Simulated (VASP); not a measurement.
# Cd3Se2S (an interface model) in VASP: single point with PBEsol

Aim: the single point of Cd3Se2S (an interface model) with PBEsol.

Program: VASP 6.6.1. These are calculated values, not measurements. Logs are shortened: lines on timing, memory, paths and dates and some standing lists are left out, and cuts for length are marked.

**1. The cell of the first run**

The cell holds layers of an interface, 12 atoms: a = 4.302 Å, b = 4.302 Å, c = 20.485 Å, α = 90.00°, β = 90.00°, γ = 120.00°.

**2. Single point, PBEsol**

The input, INCAR:

```
PREC = Accurate
ENCUT = 400
EDIFF = 1E-6
ISMEAR = -1
SIGMA = 0.05
LREAL = False
LASPH = True
NELM = 120
ALGO = Normal
ISIF = 2
LWAVE = False
LCHARG = False
GGA = PS
NBANDS = 66
GGA_COMPAT = False
```

The input, KPOINTS:

```
Automatic mesh
0
Gamma
  6 6 1
```

The input, POSCAR:

```
Cd3Se2S
1.0
    4.3022249176     -0.0000002887      0.0000000000
   -2.1511122088      3.7258362157      0.0000000000
    0.0000000000      0.0000000000     20.4853291841
Cd S Se
6 2 4
Direct
    0.6666670000      0.3333330000      0.1511510000
    0.6666670000      0.3333330000      0.4799120000
    0.6666670000      0.3333330000      0.8225400000
    0.3333330000      0.6666670000      0.3083630000
    0.3333330000      0.6666670000      0.6512430000
    0.3333330000      0.6666670000      0.9939340000
    0.3333330000      0.6666670000      0.1175840000
    0.6666670000      0.3333330000      0.2749730000
    0.3333330000      0.6666670000      0.4376550000
    0.3333330000      0.6666670000      0.7801980000
    0.6666670000      0.3333330000      0.6088700000
    0.6666670000      0.3333330000      0.9514950000
```

Potentials or basis: VASP PAW PBE potentials, release 64 (Cd, S, Se).

Started as:

```
$ cat potpaw_PBE.64/Cd/POTCAR potpaw_PBE.64/S/POTCAR potpaw_PBE.64/Se/POTCAR > POTCAR
$ mpirun -np 1 vasp_std > vasp.out
```

OUTCAR:

```text
PREC = Accurate
   ENCUT = 400
   EDIFF = 1E-6
   ISMEAR = -1
   LREAL = False
   LASPH = True
   NELM = 120
   ISIF = 2
   GGA = PS

 ion  position               nearest neighbor table
   1  0.667  0.333  0.151-   8 2.54   7 2.58   7 2.58   7 2.58
   2  0.667  0.333  0.480-   9 2.63   9 2.63   9 2.63  11 2.64
   3  0.667  0.333  0.823-  10 2.63  10 2.63  10 2.63  12 2.64
   4  0.333  0.667  0.308-   8 2.58   8 2.58   8 2.58   9 2.65
   5  0.333  0.667  0.651-  11 2.63  11 2.63  11 2.63  10 2.64
   6  0.333  0.667  0.994-   7 2.53  12 2.63  12 2.63  12 2.63
   7  0.333  0.667  0.118-   6 2.53   1 2.58   1 2.58   1 2.58
   8  0.667  0.333  0.275-   1 2.54   4 2.58   4 2.58   4 2.58
   9  0.333  0.667  0.438-   2 2.63   2 2.63   2 2.63   4 2.65
  10  0.333  0.667  0.780-   3 2.63   3 2.63   3 2.63   5 2.64
  11  0.667  0.333  0.609-   5 2.63   5 2.63   5 2.63   2 2.64
  12  0.667  0.333  0.951-   6 2.63   6 2.63   6 2.63   3 2.64

  LATTYP: Found a hexagonal cell.
 ALAT       =     4.3022249176
 C/A-ratio  =     4.7615663003

  Lattice vectors:

 A1 = (   4.3022249176,  -0.0000002887,   0.0000000000)
 A2 = (  -2.1511122088,   3.7258362157,   0.0000000000)
 A3 = (   0.0000000000,   0.0000000000,  20.4853291841)

Analysis of symmetry for initial positions (statically):
=====================================================================
 Subroutine PRICEL returns:
 Original cell was already a primitive cell.

 Routine SETGRP: Setting up the symmetry group for a
 hexagonal supercell.

 Subroutine GETGRP returns: Found  6 space group operations
 (whereof  6 operations were pure point group operations)
 out of a pool of 24 trial point group operations.

The static configuration has the point symmetry C_3v.

Analysis of symmetry for dynamics (positions and initial velocities):
=====================================================================
 Subroutine PRICEL returns:
 Original cell was already a primitive cell.

 Routine SETGRP: Setting up the symmetry group for a
 hexagonal supercell.

 Subroutine GETGRP returns: Found  6 space group operations
 (whereof  6 operations were pure point group operations)
 out of a pool of 24 trial point group operations.

The dynamic configuration has the point symmetry C_3v.

 Subroutine INISYM returns: Found  6 space group operations
 (whereof  6 operations are pure point group operations),
 and found     1 'primitive' translations

----------------------------------------------------------------------------------------

                                     Primitive cell

  volume of cell :     328.3672

  direct lattice vectors                    reciprocal lattice vectors
     4.302224918 -0.000000289  0.000000000     0.232437880  0.134198052  0.000000000
    -2.151112209  3.725836216  0.000000000     0.000000018  0.268396135  0.000000000
     0.000000000  0.000000000 20.485329184     0.000000000  0.000000000  0.048815423

  length of vectors
     4.302224918  4.302224918 20.485329184     0.268396135  0.268396135  0.048815423

  position of ions in fractional coordinates (direct lattice)
     0.666667000  0.333333000  0.151151000
     0.666667000  0.333333000  0.479912000
     0.666667000  0.333333000  0.822540000
     0.333333000  0.666667000  0.308363000
     0.333333000  0.666667000  0.651243000
     0.333333000  0.666667000  0.993934000
     0.333333000  0.666667000  0.117584000
     0.666667000  0.333333000  0.274973000
     0.333333000  0.666667000  0.437655000
     0.333333000  0.666667000  0.780198000
     0.666667000  0.333333000  0.608870000
     0.666667000  0.333333000  0.951495000

  ion indices of the primitive-cell ions
   primitive index   ion index
                 1           1
                 2           2
                 3           3
                 4           4
                 5           5
                 6           6
                 7           7
                 8           8
                 9           9
                10          10
                11          11
                12          12

----------------------------------------------------------------------------------------

 KPOINTS: Automatic mesh

Automatic generation of k-mesh.
 Grid dimensions read from file:
 generate k-points for:    6    6    1

 Generating k-lattice:

  Cartesian coordinates                     Fractional coordinates (reciprocal lattice)
     0.038739647  0.022366342  0.000000000     0.166666667 -0.000000000  0.000000000
     0.000000003  0.044732689  0.000000000     0.000000000  0.166666667  0.000000000
     0.000000000  0.000000000  0.048815423     0.000000000  0.000000000  1.000000000

  Length of vectors
     0.044732689  0.044732689  0.048815423

  Shift w.r.t. Gamma in fractional coordinates (k-lattice)
     0.000000000  0.000000000  0.000000000

 Subroutine IBZKPT returns following result:
 ===========================================

 Found      7 irreducible k-points:

 Following reciprocal coordinates:
            Coordinates               Weight
  0.000000  0.000000  0.000000      1.000000
  0.166667 -0.000000  0.000000      6.000000
  0.333333 -0.000000  0.000000      6.000000
  0.500000  0.000000  0.000000      3.000000
  0.166667  0.166667  0.000000      6.000000
  0.333333  0.166667  0.000000     12.000000
  0.333333  0.333333  0.000000      2.000000
   k-points           NKPTS =      7   k-points in BZ     NKDIM =      7   number of bands    NBANDS=     66
   number of dos      NEDOS =    301   number of ions     NIONS =     12
   total plane-waves  NPLWV = 109760
   dimension x,y,z NGX =    28 NGY =   28 NGZ =  140
   dimension x,y,z NGXF=    56 NGYF=   56 NGZF=  280
   ions per type =               6   2   4
   NGX,Y,Z   is equivalent  to a cutoff of  10.82, 10.82, 11.36 a.u.
   NGXF,Y,Z  is equivalent  to a cutoff of  21.64, 21.64, 22.72 a.u.
 SYSTEM =  unknown system
   PREC   = accura    normal or accurate (medium, high low for compatibility)
   ISTART =      0    job   : 0-new  1-cont  2-samecut
   ICHARG =      2    charge: 1-file 2-atom 10-const
   ISPIN  =      1    spin polarized calculation?
   LNONCOLLINEAR =      F non collinear calculations
   LSORBIT =      F    spin-orbit coupling
   LASPH  =      T    aspherical Exc in radial PAW
   ENCUT  =  400.0 eV  29.40 Ry    5.42 a.u.   7.02  7.02 33.41*2*pi/ulx,y,z
   NELM   =    120;   NELMIN=  2; NELMDL= -5     # of ELM steps
   EDIFF  = 0.1E-05   stopping-criterion for ELM
   LREAL  =      F    real-space projection
   EDIFFG = 0.1E-04   stopping-criterion for IOM
   NSW    =      0    number of steps for IOM
   IBRION =     -1    ionic relax: 0-MD 1-quasi-New 2-CG
   NFREE  =      0    steps in history (QN), initial steepest desc. (CG)
   ISIF   =      2    stress and relaxation
   ISYM   =      2    0-nonsym 1-usesym 2-fastsym
   POTIM  = 0.5000    time-step for ionic-motion
   TEBEG  =    0.0;   TEEND  =   0.0 temperature during run
   PSTRESS=    0.0 pullay stress
   NELECT =     108.0000    total number of electrons
   NUPDOWN=      -1.0000    fix difference up-down
   EMIN   =  10.00;   EMAX   =-10.00  energy-range for DOS
   EFERMI =   0.00;   METHOD = LEGACY
   ISMEAR =    -1;   SIGMA  =   0.05  broadening in eV -4-tet -1-fermi 0-gaus
   EFERMI_NEDOS =   21; number of points for ismear=-14 and -15
   IALGO  =     38    algorithm
   IMIX   =      4    mixing-type and parameters
     AMIX     =   0.40;   BMIX     =  1.00
     AMIX_MAG =   1.60;   BMIX_MAG =  1.00
  volume/ion in A,a.u.               =      27.36       184.66
  Fermi-wavevector in a.u.,A,eV,Ry     =   1.130046  2.135477 17.374696  1.277004
  Thomas-Fermi vector in A             =   2.266741
   LORBIT       =      0    0 simple, 1 ext, 2 COOP (PROOUT), +10 PAW based schemes
   GGA     = PS    functional components
   LHFCALC =     F    Hartree Fock is set to
   AEXX    =    0.0000 exact exchange contribution
   IVDW    =     0    specifies the selected vdW correction
   LEPSILON=     F    determine dielectric tensor
   LRPA    =     F    only Hartree local field effects (RPA)
 non-spin polarized calculation
  energy-cutoff  :      400.00
  volume of cell :      328.37
 maximum number of plane-waves:      5983
 NGX is ok and might be reduce to    28

 number of electron     107.9999977 magnetization

 Free energy of the ion-electron system (eV)
  ---------------------------------------------------
  ext. energy  EPLUGINS =         0.00000000
  ---------------------------------------------------
  free energy    TOTEN  =       -38.20712136 eV

  energy without entropy =      -38.20696361  energy(sigma->0) =      -38.20704248

 E-fermi :   1.2357     XC(G=0):  -9.1179

 val. band max:        0.9180538873   @ k =   0.0000   0.0000   0.0000
 cond. band min:       1.5118916175   @ k =   0.0000   0.0000   0.0000
 fundamental gap:      0.5938377302
 Fermi energy:         1.2356894153

 k-point     1 :       0.0000    0.0000    0.0000
  band No.  band energies     occupation
      1     -11.6604      2.00000
      2     -11.5479      2.00000
      3     -11.5102      2.00000
      4     -11.3480      2.00000
      5     -11.3203      2.00000
      6     -11.1763      2.00000
[... 58 lines left out ...]
     65       6.8314      0.00000
     66       6.8455      0.00000

 k-point     2 :       0.1667   -0.0000    0.0000
  band No.  band energies     occupation
      1     -11.5779      2.00000
      2     -11.4745      2.00000
      3     -11.4367      2.00000
      4     -11.2992      2.00000
      5     -11.2712      2.00000
      6     -11.1401      2.00000
[... 334 lines left out ...]
     65       6.3940      0.00000
     66       6.8021      0.00000

 k-point     7 :       0.3333    0.3333    0.0000
  band No.  band energies     occupation
      1     -11.2383      2.00000
      2     -11.2091      2.00000
      3     -11.1678      2.00000
      4     -11.1315      2.00000
      5     -11.1208      2.00000
      6     -11.0524      2.00000
[... 58 lines left out ...]
     65       6.8306      0.00000
     66       7.1710      0.00000

------------------------ aborting loop because EDIFF is reached ----------------------------------------

  FORCE on cell =-STRESS in cart. coord.  units (eV):
  Direction    XX          YY          ZZ          XY          YZ          ZX
  --------------------------------------------------------------------------------------
  -------------------------------------------------------------------------------------
  Total       -2.5329032     -2.5329032     -0.0620032      0.0000000     -0.0000000     -0.0000000
  in kB      -12.3586027    -12.3586027     -0.3025275      0.0000000     -0.0000000     -0.0000000
  external PRESSURE =      -8.3399110 kB  Pullay stress =       0.0000000 kB

 VOLUME and BASIS-vectors are now :
 -----------------------------------------------------------------------------
  energy-cutoff  :      400.00
  volume of cell :      328.37
      direct lattice vectors                 reciprocal lattice vectors
     4.302224918 -0.000000289  0.000000000     0.232437880  0.134198052  0.000000000
    -2.151112209  3.725836216  0.000000000     0.000000018  0.268396135  0.000000000
     0.000000000  0.000000000 20.485329184     0.000000000  0.000000000  0.048815423

 POSITION                                       TOTAL-FORCE (eV/Angst)
 -----------------------------------------------------------------------------------
      2.15111      1.24194      3.09638         0.000000     -0.000000     -0.002058
      2.15111      1.24194      9.83116        -0.000000      0.000000     -0.004120
      2.15111      1.24194     16.85000        -0.000000      0.000000     -0.002903
     -0.00000      2.48389      6.31692         0.000000     -0.000000      0.001872
     -0.00000      2.48389     13.34093         0.000000     -0.000000     -0.004711
     -0.00000      2.48389     20.36107         0.000000     -0.000000     -0.001508
     -0.00000      2.48389      2.40875        -0.000000      0.000000      0.001644
      2.15111      1.24194      5.63291        -0.000000      0.000000      0.003789
     -0.00000      2.48389      8.96551        -0.000000      0.000000     -0.000804
     -0.00000      2.48389     15.98261        -0.000000      0.000000      0.003841
      2.15111      1.24194     12.47290         0.000000      0.000000      0.005314
      2.15111      1.24194     19.49169        -0.000000      0.000000     -0.000355
 -----------------------------------------------------------------------------------
    total drift:                               -0.000000     -0.000001      0.002018

  FREE ENERGIE OF THE ION-ELECTRON SYSTEM (eV)
  ---------------------------------------------------
  free  energy   TOTEN  =       -38.2071213557 eV

  energy  without entropy=      -38.2069636071  energy(sigma->0) =      -38.20704248
```

Wall time 3.8 min (1 thread of Intel Xeon (Emerald Rapids), shared host); peak memory 0.35 GiB.

What came out:

* Free energy: -38.2071 eV
* Pressure: -0.8 GPa
* Largest force: 0.005 eV/Å
* Band gap on the k mesh: 0.59 eV

Forces in eV/Å, atoms in the order of the input:
```
Cd   0.000  0.000 -0.002
Cd   0.000  0.000 -0.004
Cd   0.000  0.000 -0.003
Cd   0.000  0.000  0.002
Cd   0.000  0.000 -0.005
Cd   0.000  0.000 -0.002
S    0.000  0.000  0.002
S    0.000  0.000  0.004
Se   0.000  0.000 -0.001
Se   0.000  0.000  0.004
Se   0.000  0.000  0.005
Se   0.000  0.000  0.000
```

Stress tensor (GPa, compression positive):
```
-1.24  0.00  0.00
 0.00 -1.24  0.00
 0.00  0.00 -0.03
```

Levels at points of the mesh, in eV from the valence-band top:
```
           k point  band 52  band 53  band 54  band 55  band 56  band 57
(0.00, 0.00, 0.00)    -0.10     0.00     0.00     0.59     1.83     1.93
(0.50, 0.00, 0.00)    -1.08    -1.05    -0.79     2.71     2.72     3.12
```

Caveat: semilocal functionals underestimate gaps, and a narrow one can read as zero; the PAW data sets were made with another functional, which shifts forces and pressure a little.
